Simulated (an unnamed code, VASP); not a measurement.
One calculation of AlAs, two programs

```xyz
2
Lattice="0.0000 2.8305 2.8305 2.8305 0.0000 2.8305 2.8305 2.8305 0.0000" Properties=species:S:1:pos:R:3 pbc="T T T"
Al    0.0000    0.0000    0.0000
As    1.4152    1.4152    1.4152
```

Alike in both runs: task relaxation of cell and atoms; functional PBEsol; k mesh 10 × 10 × 10; occupations gaussian, width 0.02 eV; no spin polarisation.

|  | VASP | unnamed code |
| --- | --- | --- |
| version | VASP 6.6.1 | unnamed code |
| potentials or method | VASP PAW PBE potentials, release 64 (Al, As) | scalar-relativistic, plane waves, PAW |
| plane-wave cutoff (eV) | 500 | 420 |
| valence electrons in the cell | 8 | 18 |

The unnamed code gave:

```
gap on the k mesh at the Fermi level, each at its own relaxed structure (eV)  : 1.34
relaxed volume (Å³/atom)                                                      : 22.84
relaxed length of the cell vector where the two differ most in proportion (Å) : 4.013
```

Question: What did VASP give for the same quantities?

Answer: gap on the k mesh at the Fermi level, each at its own relaxed structure (eV): 1.34; relaxed volume (Å³/atom): 22.93; relaxed length of the cell vector where the two differ most in proportion (Å): 4.018.

VASP's potentials were made for PBE, not for PBEsol. VASP's potentials hold 8 valence electrons a cell and the unnamed code's 18, so a difference there can come from the potentials and not from the codes.

Run times:

|  | VASP | unnamed code |
| --- | --- | --- |
| wall time | not given | 8.4 s |
| run on | 1 core | 4 threads |
| processor | Intel Xeon 8259CL | AMD EPYC (Zen 3) |
| launch command | `mpirun -np 1 vasp_std > vasp.out` | `dft run input.yaml --threads 4 --pin off --max-ram 8192MiB --backend cpu --events-out ev --progress --plain --runs-dir out` |

Each time is that of a single run on a host shared with other jobs, which can slow it. The unnamed code's time covers its whole relaxation, of 4 steps. The unnamed code was a development build.
